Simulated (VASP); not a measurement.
# GaN (P1) in VASP: notebook

GaN is run at these levels: PBE; tasks: single point.

Everything below comes from runs of VASP 6.6.1. Logs are shortened: lines on timing, memory, paths and dates and some standing lists are left out, and cuts for length are marked.

### 1 The cell of the first run

The typed cell holds 8 atoms: a = 4.548 Å, b = 4.548 Å, c = 4.548 Å, α = 90.00°, β = 90.00°, γ = 90.00°.

### 2 Single point, PBE (atoms moved at random)

INCAR reads:

```
PREC = Accurate
ENCUT = 520
EDIFF = 1E-6
ISMEAR = 0
SIGMA = 0.05
LREAL = F
LASPH = T
NELM = 80
ALGO = Normal
ISIF = 2
LWAVE = F
LCHARG = T
GGA = PE
LELF = T
LVHAR = T
NBANDS = 46
```

KPOINTS reads:

```
regular mesh
0
Gamma
  6 6 6
```

POSCAR reads:

```
GaN
1.0
    4.5484769745      0.0000000000      0.0000000000
    0.0000000000     -4.5484769745      0.0000000000
    0.0000000000      0.0000000000     -4.5484769745
Ga N
4 4
Direct
   -0.1038076239      0.0011496039     -0.0185862338
    0.4757566685      0.5154457050     -0.0159228209
    0.5633434753     -0.0916610854      0.4185460221
    0.0561912673      0.4988622809      0.4678358974
    0.8558920727      0.7485889402      0.7360389348
    0.2807149368      0.2615805254      0.8472647442
    0.2579073297      0.7601728374      0.3202090781
    0.6140018737      0.3058611925      0.2446143781
```

Potentials or basis: VASP PAW PBE potentials, release 64 (Ga_d, N).

Started as:

```console
> cat potpaw_PBE.64/Ga_d/POTCAR potpaw_PBE.64/N/POTCAR > POTCAR
> mpirun -np 1 vasp_std > vasp.out
```

OUTCAR:

```text
PREC = Accurate
   ENCUT = 520
   EDIFF = 1E-6
   ISMEAR = 0
   LREAL = F
   LASPH = T
   NELM = 80
   ISIF = 2
   GGA = PE

 ion  position               nearest neighbor table
   1  0.896  0.001  0.981-   5 1.61   6 2.20   8 2.24   3 2.53
   2  0.476  0.515  0.984-   6 1.58   8 1.65   7 2.14   5 2.32   3 2.69   4 2.91
   3  0.563  0.908  0.419-   7 1.61   8 1.99   5 2.09   1 2.53   2 2.69
   4  0.056  0.499  0.468-   7 1.64   5 1.90   6 2.28   2 2.91
   5  0.856  0.749  0.736-   1 1.61   4 1.90   3 2.09   2 2.32
   6  0.281  0.262  0.847-   2 1.58   1 2.20   4 2.28
   7  0.258  0.760  0.320-   3 1.61   4 1.64   2 2.14
   8  0.614  0.306  0.245-   2 1.65   3 1.99   1 2.24

  LATTYP: Found a simple cubic cell.
 ALAT       =     4.5484769745

  Lattice vectors:

 A1 = (   4.5484769745,   0.0000000000,   0.0000000000)
 A2 = (   0.0000000000,  -4.5484769745,   0.0000000000)
 A3 = (   0.0000000000,   0.0000000000,  -4.5484769745)

Analysis of symmetry for initial positions (statically):
=====================================================================
 Subroutine PRICEL returns:
 Original cell was already a primitive cell.

 Routine SETGRP: Setting up the symmetry group for a
 simple cubic supercell.

 Subroutine GETGRP returns: Found  1 space group operations
 (whereof  1 operations were pure point group operations)
 out of a pool of 48 trial point group operations.

The static configuration has the point symmetry C_1 .

Analysis of symmetry for dynamics (positions and initial velocities):
=====================================================================
 Subroutine PRICEL returns:
 Original cell was already a primitive cell.

 Routine SETGRP: Setting up the symmetry group for a
 simple cubic supercell.

 Subroutine GETGRP returns: Found  1 space group operations
 (whereof  1 operations were pure point group operations)
 out of a pool of 48 trial point group operations.

The dynamic configuration has the point symmetry C_1 .

 Subroutine INISYM returns: Found  1 space group operations
 (whereof  1 operations are pure point group operations),
 and found     1 'primitive' translations

----------------------------------------------------------------------------------------

                                     Primitive cell

  volume of cell :      94.1018

  direct lattice vectors                    reciprocal lattice vectors
     4.548476974  0.000000000  0.000000000     0.219853812  0.000000000  0.000000000
     0.000000000 -4.548476974  0.000000000     0.000000000 -0.219853812  0.000000000
     0.000000000  0.000000000 -4.548476974     0.000000000  0.000000000 -0.219853812

  length of vectors
     4.548476974  4.548476974  4.548476974     0.219853812  0.219853812  0.219853812

  position of ions in fractional coordinates (direct lattice)
     0.896192376  0.001149604  0.981413766
     0.475756668  0.515445705  0.984077179
     0.563343475  0.908338915  0.418546022
     0.056191267  0.498862281  0.467835897
     0.855892073  0.748588940  0.736038935
     0.280714937  0.261580525  0.847264744
     0.257907330  0.760172837  0.320209078
     0.614001874  0.305861192  0.244614378

  ion indices of the primitive-cell ions
   primitive index   ion index
                 1           1
                 2           2
                 3           3
                 4           4
                 5           5
                 6           6
                 7           7
                 8           8

----------------------------------------------------------------------------------------

 KPOINTS: regular mesh

Automatic generation of k-mesh.
 Grid dimensions read from file:
 generate k-points for:    6    6    6

 Generating k-lattice:

  Cartesian coordinates                     Fractional coordinates (reciprocal lattice)
     0.036642302  0.000000000  0.000000000     0.166666667  0.000000000  0.000000000
     0.000000000 -0.036642302  0.000000000     0.000000000  0.166666667  0.000000000
     0.000000000  0.000000000 -0.036642302     0.000000000  0.000000000  0.166666667

  Length of vectors
     0.036642302  0.036642302  0.036642302

  Shift w.r.t. Gamma in fractional coordinates (k-lattice)
     0.000000000  0.000000000  0.000000000

 Subroutine IBZKPT returns following result:
 ===========================================

 Found    112 irreducible k-points:

 Following reciprocal coordinates:
            Coordinates               Weight
  0.000000  0.000000  0.000000      1.000000
  0.166667  0.000000  0.000000      2.000000
  0.000000  0.166667  0.000000      2.000000
  0.000000  0.000000  0.166667      2.000000
  0.333333  0.000000  0.000000      2.000000
  0.000000  0.333333  0.000000      2.000000
[... 16 lines left out ...]
  0.000000 -0.333333  0.166667      2.000000
 -0.166667  0.000000  0.333333      2.000000
 [... further k-points ...]
   k-points           NKPTS =    112   k-points in BZ     NKDIM =    112   number of bands    NBANDS=     46
   number of dos      NEDOS =    301   number of ions     NIONS =      8
   total plane-waves  NPLWV =  46656
   dimension x,y,z NGX =    36 NGY =   36 NGZ =   36
   dimension x,y,z NGXF=    72 NGYF=   72 NGZF=   72
   ions per type =               4   4
   NGX,Y,Z   is equivalent  to a cutoff of  13.16, 13.16, 13.16 a.u.
   NGXF,Y,Z  is equivalent  to a cutoff of  26.32, 26.32, 26.32 a.u.
 SYSTEM =  unknown system
   PREC   = accura    normal or accurate (medium, high low for compatibility)
   ISTART =      0    job   : 0-new  1-cont  2-samecut
   ICHARG =      2    charge: 1-file 2-atom 10-const
   ISPIN  =      1    spin polarized calculation?
   LNONCOLLINEAR =      F non collinear calculations
   LSORBIT =      F    spin-orbit coupling
   LASPH  =      T    aspherical Exc in radial PAW
   ENCUT  =  520.0 eV  38.22 Ry    6.18 a.u.   8.46  8.46  8.46*2*pi/ulx,y,z
   NELM   =     80;   NELMIN=  2; NELMDL= -5     # of ELM steps
   EDIFF  = 0.1E-05   stopping-criterion for ELM
   LREAL  =      F    real-space projection
   EDIFFG = 0.1E-04   stopping-criterion for IOM
   NSW    =      0    number of steps for IOM
   IBRION =     -1    ionic relax: 0-MD 1-quasi-New 2-CG
   NFREE  =      0    steps in history (QN), initial steepest desc. (CG)
   ISIF   =      2    stress and relaxation
   ISYM   =      2    0-nonsym 1-usesym 2-fastsym
   POTIM  = 0.5000    time-step for ionic-motion
   TEBEG  =    0.0;   TEEND  =   0.0 temperature during run
   PSTRESS=    0.0 pullay stress
   NELECT =      72.0000    total number of electrons
   NUPDOWN=      -1.0000    fix difference up-down
   EMIN   =  10.00;   EMAX   =-10.00  energy-range for DOS
   EFERMI =   0.00;   METHOD = LEGACY
   ISMEAR =     0;   SIGMA  =   0.05  broadening in eV -4-tet -1-fermi 0-gaus
   EFERMI_NEDOS =   21; number of points for ismear=-14 and -15
   IALGO  =     38    algorithm
   IMIX   =      4    mixing-type and parameters
     AMIX     =   0.40;   BMIX     =  1.00
     AMIX_MAG =   1.60;   BMIX_MAG =  1.00
  volume/ion in A,a.u.               =      11.76        79.38
  Fermi-wavevector in a.u.,A,eV,Ry     =   1.497337  2.829557 30.504523  2.242019
  Thomas-Fermi vector in A             =   2.609238
   LORBIT       =      0    0 simple, 1 ext, 2 COOP (PROOUT), +10 PAW based schemes
   GGA     = PE    functional components
   LHFCALC =     F    Hartree Fock is set to
   AEXX    =    0.0000 exact exchange contribution
   IVDW    =     0    specifies the selected vdW correction
   LEPSILON=     F    determine dielectric tensor
   LRPA    =     F    only Hartree local field effects (RPA)
 non-spin polarized calculation
 Gauss-broadening in eV      SIGMA  =   0.05
  energy-cutoff  :      520.00
  volume of cell :       94.10
 maximum number of plane-waves:      2560
 NGX is ok and might be reduce to    36
   NGX = 17   NGY = 17   NGZ = 17

 number of electron      72.0000010 magnetization

 Free energy of the ion-electron system (eV)
  ---------------------------------------------------
  ext. energy  EPLUGINS =         0.00000000
  ---------------------------------------------------
  free energy    TOTEN  =       -36.64098167 eV

  energy without entropy =      -36.64044045  energy(sigma->0) =      -36.64071106

 E-fermi :   5.7057     XC(G=0): -11.5411

 val. band max:        5.6845845208   @ k =  -0.3333   0.3333   0.3333
 cond. band min:       5.7625170694   @ k =   0.0000   0.1667   0.0000
 fundamental gap:      0.0779325486
 Fermi energy:         5.7057450065

 k-point     1 :       0.0000    0.0000    0.0000
  band No.  band energies     occupation
      1     -12.1169      2.00000
      2     -11.2898      2.00000
      3     -10.6910      2.00000
      4     -10.3427      2.00000
      5      -9.4257      2.00000
      6      -9.3524      2.00000
[... 38 lines left out ...]
     45      13.0843      0.00000
     46      14.7125      0.00000

 k-point     2 :       0.1667    0.0000    0.0000
  band No.  band energies     occupation
      1     -12.0560      2.00000
      2     -11.3104      2.00000
      3     -10.6922      2.00000
      4     -10.3351      2.00000
      5      -9.4228      2.00000
      6      -9.3562      2.00000
[... 38 lines left out ...]
     45      13.2927      0.00000
     46      14.4683      0.00000

 k-point     3 :       0.0000    0.1667    0.0000
  band No.  band energies     occupation
      1     -12.0693      2.00000
      2     -11.2861      2.00000
      3     -10.6978      2.00000
      4     -10.3303      2.00000
      5      -9.4245      2.00000
      6      -9.3559      2.00000
[... 38 lines left out ...]
     45      13.3681      0.00000
     46      14.8207      0.00000

 k-point     4 :       0.0000    0.0000    0.1667
  band No.  band energies     occupation
      1     -12.0660      2.00000
      2     -11.3053      2.00000
      3     -10.6934      2.00000
      4     -10.3379      2.00000
      5      -9.4335      2.00000
      6      -9.3537      2.00000
[... 920 lines left out ...]
     45      13.8824      0.00000
     46      14.8207      0.00000

 k-point    23 :       0.0000   -0.3333    0.1667
  band No.  band energies     occupation
      1     -11.9444      2.00000
      2     -11.2810      2.00000
      3     -10.7030      2.00000
      4     -10.3097      2.00000
      5      -9.4364      2.00000
      6      -9.3542      2.00000
[... 38 lines left out ...]
     45      14.2839      0.00000
     46      14.8595      0.00000

 k-point    24 :      -0.1667    0.0000    0.3333
  band No.  band energies     occupation
      1     -11.9099      2.00000
      2     -11.3536      2.00000
      3     -10.7029      2.00000
      4     -10.3230      2.00000
      5      -9.4423      2.00000
      6      -9.3502      2.00000
[... 38 lines left out ...]
     45      14.1351      0.00000
     46      14.4864      0.00000

 [... further k-points ...]

------------------------ aborting loop because EDIFF is reached ----------------------------------------

  FORCE on cell =-STRESS in cart. coord.  units (eV):
  Direction    XX          YY          ZZ          XY          YZ          ZX
  --------------------------------------------------------------------------------------
  -------------------------------------------------------------------------------------
  Total       16.6231332     26.2461538     21.2070765    -12.9549561      6.5970631     -7.0179700
  in kB      283.0254349    446.8669646    361.0716437   -220.5710574    112.3215842   -119.4879435
  external PRESSURE =     363.6546811 kB  Pullay stress =       0.0000000 kB

 VOLUME and BASIS-vectors are now :
 -----------------------------------------------------------------------------
  energy-cutoff  :      520.00
  volume of cell :       94.10
      direct lattice vectors                 reciprocal lattice vectors
     4.548476974  0.000000000  0.000000000     0.219853812  0.000000000  0.000000000
     0.000000000 -4.548476974  0.000000000     0.000000000 -0.219853812  0.000000000
     0.000000000  0.000000000 -4.548476974     0.000000000  0.000000000 -0.219853812

 POSITION                                       TOTAL-FORCE (eV/Angst)
 -----------------------------------------------------------------------------------
      4.07631     -0.00523     -4.46394         4.113717     -7.840171     -4.615078
      2.16397     -2.34449     -4.47605         2.322156     -9.756105      1.884887
      2.56235     -4.13156     -1.90375         5.348652     -5.362115     -4.616841
      0.25558     -2.26906     -2.12794        -3.409010      6.691728     -4.051695
      3.89301     -3.40494     -3.34786        -4.820033      4.648960      4.667253
      1.27683     -1.18979     -3.85376        -8.254231      7.254618      6.802511
      1.17309     -3.45763     -1.45646        -3.081831     -1.368574      6.609121
      2.79277     -1.39120     -1.11262         7.780580      5.731659     -6.680157
 -----------------------------------------------------------------------------------
    total drift:                               -0.000751      0.000651     -0.001191

  FREE ENERGIE OF THE ION-ELECTRON SYSTEM (eV)
  ---------------------------------------------------
  free  energy   TOTEN  =       -36.6409816718 eV

  energy  without entropy=      -36.6404404477  energy(sigma->0) =      -36.64071106
```

Run time: 6.5 min. Hardware: 1 thread of AMD EPYC 9R14 (Zen 4), shared host; peak memory 0.42 GiB.

What came out:

* Free energy: -36.6410 eV
* Pressure: 36.4 GPa
* Largest force: 12.924 eV/Å
* Band gap on the k mesh: zero (bands 36 and 37 overlap by 0.08 eV)

Forces in eV/Å, atoms in the order of the input:
```
Ga   4.114 -7.840 -4.615
Ga   2.322 -9.756  1.885
Ga   5.349 -5.362 -4.617
Ga  -3.409  6.692 -4.052
N   -4.820  4.649  4.667
N   -8.254  7.255  6.803
N   -3.082 -1.369  6.609
N    7.781  5.732 -6.680
```

Caveat: the cell differs from its parent crystal (atoms moved at random); the stress differs along the axes, from 28 to 45 GPa; semilocal functionals underestimate gaps, and a narrow one can read as zero; forces of over 1 eV/Å act on the atoms, so gaps and moduli don't describe the material at rest.

[end of part 1 of 2]

The gap in the log of VASP goes by the Fermi energy; the results here count the filled bands.